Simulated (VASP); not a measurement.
Input of a VASP 6.6.1 run:

The input INCAR:

```
  PREC = Accurate
  ENCUT = 520
  EDIFF = 1E-7
  ISMEAR = -1
  SIGMA = 0.1
  LREAL = False
  LASPH = True
  NELM = 100
  ALGO = Normal
  ISIF = 2
  LWAVE = False
  LCHARG = False
  GGA = CA
  NBANDS = 19
```

Contents of KPOINTS:

```
regular mesh
0
Gamma
  13 13 7
```

File POSCAR:

```
Hg
1.0
    2.9844594635      0.0000000000      0.0000000000
   -1.4922297318      2.5846177120      0.0000000000
    0.0000000000      0.0000000000      5.0623431344
Hg
2
Direct
    0.3333333333      0.6666666667      0.2500000000
    0.6666666667      0.3333333333      0.7500000000
```

Potentials or basis: VASP PAW LDA potentials, release 64 (Hg).

The run is started by

```bash
$ cat potpaw_LDA.64/Hg/POTCAR > POTCAR
$ mpirun -np 1 vasp_std > vasp.out
```

Q: What does it give for the band gap on the k mesh?

A: Zero (bands 12 and 13 overlap by 2.12 eV).

Q: Estimate the pressure.

A: 10.9 GPa.

Stress tensor (GPa, compression positive):
```
11.12  0.00  0.00
 0.00 11.12  0.00
 0.00  0.00 10.42
```

Caveat: the cell stands under pressure; spin-orbit coupling is left out, which moves the levels of the heavy elements.

Timing: the LDA single point behind this (2 atoms in its input) took 54 s on one MPI rank of virtual AMD Turin. The host was shared with other jobs.
